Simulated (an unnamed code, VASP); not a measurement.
One calculation of CdSe, two programs

```
CELL_PARAMETERS angstrom
4.29850 0.03224 0.00000
-2.12133 3.70649 0.00000
0.00000 0.00000 7.01520
ATOMIC_POSITIONS crystal
Cd 0.66667 0.33333 0.00000
Cd 0.33333 0.66667 0.50000
Se 0.66667 0.33333 0.37500
Se 0.33333 0.66667 0.87500
```

Change from the starting cell: strain +0.0150 x Voigt [0, 0, 0, 0, 0, 1], atoms carried along.

Alike in both runs: task single point; functional PBE; k mesh 6 × 6 × 4; occupations gaussian, width 0.05 eV; no spin polarisation.

|  | VASP | unnamed code |
| --- | --- | --- |
| version | VASP 6.6.1 | unnamed code |
| potentials or method | VASP PAW PBE potentials, release 64 (Cd, Se) | scalar-relativistic, plane waves, PAW |
| plane-wave cutoff (eV) | 520 | 420 |
| valence electrons in the cell | 36 | 72 |

|  | VASP | unnamed code | unnamed code less VASP |
| --- | --- | --- | --- |
| gap on the k mesh at the Fermi level (eV) | 0.64 | 0.64 | 0.000 |
| least direct gap on the mesh (eV) | 0.64 | 0.64 | 0.000 |
| pressure (GPa) | 3.3 | 3.0 | -0.33 |
| traceless stress, the component that is largest in VASP (GPa) | -0.54 | -0.53 | +0.011 |
| rms of the force components (eV/Å) | 0.058 | 0.056 | -0.0020 |

Atom by atom the forces differ by 0.002 eV/Å (rms over components). VASP's potentials hold 36 valence electrons a cell and the unnamed code's 72, so a difference there can come from the potentials and not from the codes.

How long it took:

|  | VASP | unnamed code |
| --- | --- | --- |
| wall time | not given | 26 s |
| run on | 1 core | 1 thread |
| processor | Intel Xeon Platinum 8488C (Sapphire Rapids) | Arm Neoverse V2 |
| launch command | `mpirun -np 1 vasp_std > vasp.out` | `dft run input.yaml --threads 1 --pin off --max-ram 2560MiB --backend cpu --events-out ev --progress --plain --runs-dir out` |

Each run was timed once on a host shared with other jobs, which can slow it. A run may also have computed things that aren't shown. The unnamed code was a development build. These times show the scale of the cost.
